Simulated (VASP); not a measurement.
A run of VASP 6.6.1:

Contents of INCAR:

```
PREC     = Accurate       # precision mode
ENCUT    = 600            # plane-wave cutoff, eV
EDIFF    = 1E-6           # SCF threshold, eV
ISMEAR   = 0              # smearing method
SIGMA    = 0.15           # smearing width, eV
LREAL    = False          # projectors in reciprocal space
LASPH    = True           # aspherical terms in the spheres
NELM     = 120            # most SCF steps
ALGO     = Normal         # electronic algorithm
ISIF     = 2              # what is computed and relaxed
LWAVE    = False          # write WAVECAR
LCHARG   = False          # write CHGCAR
GGA      = PE             # functional
NBANDS   = 26             # bands
GGA_COMPAT= False
```

The input KPOINTS:

```
Automatic mesh
0
Gamma
  4 4 4
```

Contents of POSCAR:

```
Mg2CdS3
1.0
   -2.2825407914      2.2825407914      6.8512029966
    2.2825407914     -2.2825407914      6.8512029966
    2.2825407914      2.2825407914     -6.8512029966
Mg Cd S
2 1 3
Direct
    0.6793326616      0.6793326616      0.0000000000
    0.3206673384      0.3206673384      0.0000000000
    0.0000000000      0.0000000000      0.0000000000
    0.7500000000      0.2500000000      0.5000000000
    0.5000000000      0.5000000000      0.0000000000
    0.2500000000      0.7500000000      0.5000000000
```

Potentials or basis: VASP PAW PBE potentials, release 64 (Mg, Cd, S).

The run is started by

```sh
$ cat potpaw_PBE.64/Mg/POTCAR potpaw_PBE.64/Cd/POTCAR potpaw_PBE.64/S/POTCAR > POTCAR
$ mpirun -np 1 vasp_std > vasp.out
```

Hardware: 1 thread of Intel Xeon 8481C (shared host).

How long does it take, and how much memory?

Wall time 2.6 min on 1 thread of Intel Xeon 8481C, on a shared host, peak memory 0.55 GiB. Counts: scf iterations 15, k points 13.
